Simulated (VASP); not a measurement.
# HfO2 (Fm-3m) in VASP: further runs, part 2 of 2

VASP 6.6.1. Earlier steps stand in the parts before.

**3. Single point, r2SCAN+rVV10**

POSCAR

```
HfO2
1.0
    0.0000000000      2.5237004772      2.5237004772
    2.5237004772      0.0000000000      2.5237004772
    2.5237004772      2.5237004772      0.0000000000
Hf O
1 2
Direct
    0.0000000000      0.0000000000      0.0000000000
    0.2500000000      0.2500000000      0.2500000000
    0.7500000000      0.7500000000      0.7500000000
```

INCAR.step1

```
SYSTEM = HfO2
PREC = Accurate
ENCUT = 660
ISMEAR = 0
SIGMA = 0.02
LREAL = .FALSE.
LASPH = .TRUE.
NELM = 120
NBANDS = 18
GGA = PE
ALGO = Normal
EDIFF = 1E-5
LWAVE = .TRUE.
LCHARG = .FALSE.
GGA_COMPAT = .FALSE.
```

INCAR.step2

```
SYSTEM = HfO2
PREC = Accurate
ENCUT = 660
EDIFF = 1E-6
ISMEAR = 0
SIGMA = 0.02
LREAL = .FALSE.
LASPH = .TRUE.
NELM = 120
ALGO = Normal
ISIF = 2
LWAVE = .FALSE.
LCHARG = .FALSE.
METAGGA = R2SCAN
LMIXTAU = .TRUE.
LUSE_VDW = .TRUE.
IVDW_NL = 2
BPARAM = 11.95
CPARAM = 0.0093
NBANDS = 18
ISTART = 1
GGA_COMPAT = .FALSE.
```

KPOINTS

```
regular mesh
0
G
  8 8 8
  0 0 0
```

Potentials or basis: VASP PAW PBE potentials, release 64 (Hf_pv, O).

On the command line:

```console
cat potpaw_PBE.64/Hf_pv/POTCAR potpaw_PBE.64/O/POTCAR > POTCAR
cp INCAR.step1 INCAR
mpirun -np 1 vasp_std > vasp.out
cp INCAR.step2 INCAR
mpirun -np 1 vasp_std > vasp.out
```

OUTCAR:

```text
SYSTEM = HfO2
   PREC = Accurate
   ENCUT = 660
   EDIFF = 1E-6
   ISMEAR = 0
   LREAL = .FALSE.
   LASPH = .TRUE.
   NELM = 120
   ISIF = 2
   METAGGA = R2SCAN
   IVDW_NL = 2
   BPARAM = 11.95
   ISTART = 1

 ion  position               nearest neighbor table
   1  0.000  0.000  0.000-   3 2.19   3 2.19   3 2.19   2 2.19   2 2.19   2 2.19   3 2.19   2 2.19

   2  0.250  0.250  0.250-   1 2.19   1 2.19   1 2.19   1 2.19
   3  0.750  0.750  0.750-   1 2.19   1 2.19   1 2.19   1 2.19

  LATTYP: Found a face centered cubic cell.
 ALAT       =     5.0474009544

  Lattice vectors:

 A1 = (   0.0000000000,   2.5237004772,   2.5237004772)
 A2 = (   2.5237004772,   0.0000000000,   2.5237004772)
 A3 = (   2.5237004772,   2.5237004772,   0.0000000000)

Analysis of symmetry for initial positions (statically):
=====================================================================
 Subroutine PRICEL returns:
 Original cell was already a primitive cell.

 Routine SETGRP: Setting up the symmetry group for a
 face centered cubic supercell.

 Subroutine GETGRP returns: Found 48 space group operations
 (whereof 48 operations were pure point group operations)
 out of a pool of 48 trial point group operations.

The static configuration has the point symmetry O_h .

Analysis of symmetry for dynamics (positions and initial velocities):
=====================================================================
 Subroutine PRICEL returns:
 Original cell was already a primitive cell.

 Routine SETGRP: Setting up the symmetry group for a
 face centered cubic supercell.

 Subroutine GETGRP returns: Found 48 space group operations
 (whereof 48 operations were pure point group operations)
 out of a pool of 48 trial point group operations.

The dynamic configuration has the point symmetry O_h .

 Subroutine INISYM returns: Found 48 space group operations
 (whereof 48 operations are pure point group operations),
 and found     1 'primitive' translations

[... 117 lines left out ...]
  volume/ion in A,a.u.               =      10.72        72.31
  Fermi-wavevector in a.u.,A,eV,Ry     =   1.442673  2.726257 28.317881  2.081306
  Thomas-Fermi vector in A             =   2.561167
   LORBIT       =      0    0 simple, 1 ext, 2 COOP (PROOUT), +10 PAW based schemes
   METAGGA = R2SCAN    functional components
   LHFCALC =     F    Hartree Fock is set to
   AEXX    =    0.0000 exact exchange contribution
   IVDW_NL    =     2    kernel type
   BPARAM     =11.9500
   IVDW    =     0    specifies the selected vdW correction
   LEPSILON=     F    determine dielectric tensor
   LRPA    =     F    only Hartree local field effects (RPA)
 non-spin polarized calculation
 Gauss-broadening in eV      SIGMA  =   0.02
  energy-cutoff  :      660.00
  volume of cell :       32.15
 maximum number of plane-waves:      1254
 NGX is ok and might be reduce to    30
   NGX = 15   NGY = 15   NGZ = 15

 number of electron      21.9999999 magnetization

 Free energy of the ion-electron system (eV)
  ---------------------------------------------------
  ext. energy  EPLUGINS =         0.00000000
  ---------------------------------------------------
  free energy    TOTEN  =       -68.08231151 eV

  energy without entropy =      -68.08231151  energy(sigma->0) =      -68.08231151

 E-fermi :   4.2158     XC(G=0): -12.7128

 val. band max:        4.0091369660   @ k =   0.5000   0.5000   0.0000
 cond. band min:       8.3102139560   @ k =   0.5000   0.5000   0.0000
 fundamental gap:      4.3010769900
 Fermi energy:         4.2157976353

 k-point     1 :       0.0000    0.0000    0.0000
  band No.  band energies     occupation
      1     -26.5540      2.00000
      2     -26.5540      2.00000
      3     -26.5540      2.00000
      4     -15.8080      2.00000
      5     -12.7321      2.00000
      6      -1.5221      2.00000
[... 481 lines left out ...]
      5     -13.6208      2.00000
      6      -0.9875      2.00000
[... 10 lines left out ...]
     17      15.5814      0.00000
     18      16.7852      0.00000

 [... further k-points ...]

------------------------ aborting loop because EDIFF is reached ----------------------------------------

  FORCE on cell =-STRESS in cart. coord.  units (eV):
  Direction    XX          YY          ZZ          XY          YZ          ZX
  --------------------------------------------------------------------------------------
  -------------------------------------------------------------------------------------
  Total       -0.7995177     -0.7995177     -0.7995177      0.0000000     -0.0000000      0.0000000
  in kB      -39.8469623    -39.8469623    -39.8469623      0.0000000     -0.0000000      0.0000000
  external PRESSURE =     -39.8469623 kB  Pullay stress =       0.0000000 kB

 VOLUME and BASIS-vectors are now :
 -----------------------------------------------------------------------------
  energy-cutoff  :      660.00
  volume of cell :       32.15
      direct lattice vectors                 reciprocal lattice vectors
     0.000000000  2.523700477  2.523700477    -0.198121768  0.198121768  0.198121768
     2.523700477  0.000000000  2.523700477     0.198121768 -0.198121768  0.198121768
     2.523700477  2.523700477  0.000000000     0.198121768  0.198121768 -0.198121768

 POSITION                                       TOTAL-FORCE (eV/Angst)
 -----------------------------------------------------------------------------------
      0.00000      0.00000      0.00000         0.000000     -0.000000      0.000000
      1.26185      1.26185      1.26185         0.000000     -0.000000      0.000000
      3.78555      3.78555      3.78555        -0.000000      0.000000     -0.000000
 -----------------------------------------------------------------------------------
    total drift:                                0.000000     -0.000000      0.000000

  FREE ENERGIE OF THE ION-ELECTRON SYSTEM (eV)
  ---------------------------------------------------
  free  energy   TOTEN  =       -68.0823115051 eV

  energy  without entropy=      -68.0823115051  energy(sigma->0) =      -68.08231151
```

OSZICAR.step1:

```text
N       E                     dE             d eps       ncg     rms          rms(c)
DAV:   1     0.107319296957E+03    0.10732E+03   -0.14411E+04  1044   0.145E+03
DAV:   2    -0.312319785010E+02   -0.13855E+03   -0.13423E+03  1296   0.319E+02
DAV:   3    -0.359732685314E+02   -0.47413E+01   -0.47201E+01  1262   0.515E+01
DAV:   4    -0.360003983597E+02   -0.27130E-01   -0.27121E-01  1254   0.420E+00
DAV:   5    -0.360005552687E+02   -0.15691E-03   -0.15688E-03  1226   0.314E-01    0.493E+01
DAV:   6    -0.303774234110E+02    0.56231E+01   -0.19924E+01  1068   0.325E+01    0.424E+01
DAV:   7    -0.302874445588E+02    0.89979E-01   -0.65601E-01  1204   0.676E+00    0.294E+01
DAV:   8    -0.302729481607E+02    0.14496E-01   -0.26962E-01  1130   0.483E+00    0.949E+00
DAV:   9    -0.302521732351E+02    0.20775E-01   -0.64854E-02  1110   0.215E+00    0.265E+00
DAV:  10    -0.302523298841E+02   -0.15665E-03   -0.33295E-03  1174   0.442E-01    0.187E-01
DAV:  11    -0.302523737141E+02   -0.43830E-04   -0.16883E-04  1178   0.115E-01    0.209E-01
DAV:  12    -0.302523846814E+02   -0.10967E-04   -0.35893E-05  1126   0.407E-02    0.154E-02
DAV:  13    -0.302523856018E+02   -0.92039E-06   -0.14790E-06   754   0.953E-03
   1 F= -.30252386E+02 E0= -.30252386E+02  d E =-.233975E-16
```

Wall time 3.1 min (1 thread of Intel Xeon 8481C, shared host); peak memory 0.29 GiB.

Results:

```yaml
Free_energy: -68.0823 eV
Pressure: -4.0 GPa
Band_gap_on_the_k_mesh: 4.30 eV
```

Caveat: the cell stands under tension; the PAW data sets were made with another functional, which shifts forces and pressure a little; spin-orbit coupling is left out, which moves the levels of the heavy elements. A k mesh can miss the band edges.
